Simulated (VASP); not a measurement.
# Cu: single point with LDA

The system is Cu.

```
Cu
1.0
     0.00000    1.75897    1.75897
     1.75897    0.00000    1.75897
     1.75897    1.75897    0.00000
Cu
1
Cartesian
  0.0000 0.0000 0.0000
```

```
Program                : VASP 6.6.1
Task                   : single point
Functional             : LDA
Potentials or basis    : VASP PAW LDA potentials, release 64 (Cu)
Cutoff                 : 600 eV
k mesh                 : 20 × 20 × 20
Occupations            : gaussian, width 0.1 eV
Spin                   : no spin polarisation
Dipole correction      : no
Further INCAR settings : ALGO = Normal; EDIFF = 1e-06; NBANDS = 12
```

```json
{
 "Pressure": "1.0 GPa",
 "Band gap on the k mesh": "zero (an odd number of electrons rules out a gap without spin polarisation)"
}
```

Levels at points of the mesh, in eV from the Fermi level:
```tsv
k point	band 2	band 3	band 4	band 5	band 6	band 7	band 8	band 9	band 10	band 11
(0.00, 0.00, 0.00)	-3.31	-3.31	-3.31	-2.36	-2.36	23.35	26.47	26.47	26.47	29.09
(0.50, 0.00, 0.00)	-3.34	-3.34	-1.72	-1.72	-1.20	4.18	21.83	23.23	23.23	26.30
(0.50, 0.50, 0.00)	-4.89	-1.73	-1.56	-1.56	1.45	7.73	13.67	13.67	18.52	21.68
```

Wall time 26 s on 1 thread of Intel Xeon 8481C, on a shared host, peak memory 0.15 GiB.
